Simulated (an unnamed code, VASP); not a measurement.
# C41O in VASP and in the unnamed code

```
C O
1.0
     7.29465    0.00000    0.00000
    -3.33177    7.86203    0.00000
     0.00000    0.00000   23.58096
C O
41 1
Direct
  0.25009 0.16670 0.16963
  0.25009 0.66670 0.16963
  0.75009 0.16670 0.16963
  0.75009 0.66670 0.16963
  0.24991 0.33330 0.16963
  0.24991 0.83330 0.16963
  0.74991 0.33330 0.16963
  0.74991 0.83330 0.16963
  0.25009 0.41670 0.22189
  0.25009 0.91670 0.22189
  0.75009 0.41670 0.22189
  0.75009 0.91670 0.22189
  0.24991 0.08330 0.22189
  0.24991 0.58330 0.22189
  0.74991 0.08330 0.22189
  0.74991 0.58330 0.22189
  0.25001 0.16766 0.27414
  0.25001 0.66766 0.27414
  0.75001 0.16766 0.27414
  0.75001 0.66766 0.27414
  0.24999 0.33234 0.27414
  0.24999 0.83234 0.27414
  0.74999 0.33234 0.27414
  0.74999 0.83234 0.27414
  0.25006 0.41832 0.32662
  0.25006 0.91832 0.32662
  0.75006 0.41832 0.32662
  0.75006 0.91832 0.32662
  0.24994 0.08168 0.32662
  0.24994 0.58168 0.32662
  0.74994 0.08168 0.32662
  0.74994 0.58168 0.32662
  0.24988 0.17722 0.37450
  0.24988 0.67722 0.37450
  0.74988 0.17722 0.37450
  0.74988 0.67722 0.37450
  0.25012 0.32278 0.37450
  0.25012 0.82278 0.37450
  0.75012 0.32278 0.37450
  0.75012 0.82278 0.37450
  0.49988 0.30222 0.53776
  0.49988 0.30222 0.48899
```

Alike in both runs: task single point; functional PBE; dispersion D3(BJ); k mesh 4 × 4 × 1; occupations gaussian, width 0.05 eV; no spin polarisation.

```csv
,VASP,unnamed code
version,VASP 6.6.1,unnamed code
potentials or method,"VASP PAW PBE potentials, release 64 (C, O)","scalar-relativistic, plane waves, PAW"
plane-wave cutoff (eV),520,420
valence electrons in the cell,170,170
```

VASP gave:

* gap on the k mesh at the Fermi level (eV): 0.01
* least direct gap on the mesh (eV): 0.03
* rms of the force components (eV/Å): 1.717

Question: What did the unnamed code give for the same quantities?

Answer: gap on the k mesh at the Fermi level (eV): 0.01; least direct gap on the mesh (eV): 0.03; rms of the force components (eV/Å): 1.732.

Noted on VASP's run: the standard files for N, O and F lose accuracy on very short bonds.

Time and hardware:

- unnamed code: 94 s of wall time on 4 threads of an Arm Neoverse N1, started by `dft run input.yaml --threads 4 --pin off --max-ram 12288MiB --backend cpu --events-out ev --progress --plain --runs-dir out`.

Each run was timed once on a shared host, so it is rough. A run may also have computed things that aren't shown. The unnamed code was a development build. These times show the scale of the cost.
